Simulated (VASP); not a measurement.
Input of a VASP 6.6.1 run:

INCAR

```
PREC = Accurate ; ENCUT = 600
EDIFF = 1E-7 ; ISMEAR = 0
SIGMA = 0.01 ; LREAL = F
LASPH = T ; NELM = 120
ALGO = Normal ; ISIF = 3
LWAVE = F ; LCHARG = F
GGA = PE ; IBRION = 2
NSW = 40 ; EDIFFG = -0.01
GGA_COMPAT = F ; NELMIN = 4
```

KPOINTS

```
Automatic mesh
0
Gamma
  3 3 3
```

POSCAR

```
SiO2
1.0
    5.0143200000      0.0000000000      0.0000000000
   -2.5071600000      4.3425285000      0.0000000000
    0.0000000000      0.0000000000      5.5131000000
Si O
3 6
Direct
    0.4697000000      0.0000000000      0.6666666670
    0.0000000000      0.4697000000      0.3333333330
    0.5303000000      0.5303000000      0.0000000000
    0.4135000000      0.2669000000      0.7858000000
    0.7331000000      0.1466000000      0.4524666670
    0.8534000000      0.5865000000      0.1191333330
    0.2669000000      0.4135000000      0.2142000000
    0.1466000000      0.7331000000      0.5475333330
    0.5865000000      0.8534000000      0.8808666670
```

Potentials or basis: VASP PAW PBE potentials, release 64 (Si, O).

Run with:

```console
$ cat potpaw_PBE.64/Si/POTCAR potpaw_PBE.64/O/POTCAR > POTCAR
$ mpirun -np 1 vasp_std > vasp.out
```

Estimate the relaxed volume.

13.26 Å³/atom.

What does it give for the band gap on the k mesh?

5.70 eV, indirect (least direct gap 6.03 eV).

Predict the relaxed cell.

a = 5.005 Å, b = 5.005 Å, c = 5.501 Å, α = 90.00°, β = 90.00°, γ = 120.00°.

Estimate the space group after relaxing (to 0.05 Å).

P3_221 (No. 154).

Step by step:
```tsv
step	energy change (eV)	largest force (eV/Å)	pressure (GPa)	volume (Å³)
1	0.0000	0.2694	-3.99	120.05
2	0.0346	0.4813	6.02	114.36
3	-0.0362	0.0763	-0.06	117.62
4	-0.0362	0.0787	0.02	117.58
5	-0.0360	0.1488	0.23	117.47
6	-0.0366	0.0558	0.11	117.53
7	-0.0372	0.0397	0.02	117.61
8	-0.0380	0.0597	-0.24	117.85
9	-0.0384	0.0508	-0.09	117.81
10	-0.0388	0.0522	0.20	117.72
11	-0.0392	0.0358	0.22	117.79
12	-0.0398	0.0775	0.27	117.96
13	-0.0399	0.0989	0.29	118.02
14	-0.0400	0.0965	0.28	118.06
15	-0.0404	0.0904	0.24	118.17
16	-0.0412	0.0923	0.18	118.39
17	-0.0421	0.0963	0.05	118.85
18	-0.0423	0.1050	-0.26	119.75
19	-0.0425	0.1012	-0.12	119.36
20	-0.0428	0.0497	-0.05	119.33
21	-0.0429	0.0474	-0.01	119.31
22	-0.0431	0.0362	0.03	119.29
23	-0.0433	0.0157	0.15	119.23
24	-0.0433	0.0151	0.17	119.22
25	-0.0434	0.0080	0.03	119.32
```

Caveat: the k points lie up to 0.48 Å⁻¹ apart in the final cell. A k mesh can miss the band edges.

Cost: the PBE cell relaxation behind this (9 atoms in its input) took 12 min on one MPI rank of AMD EPYC 7R13. The host was shared with other jobs.
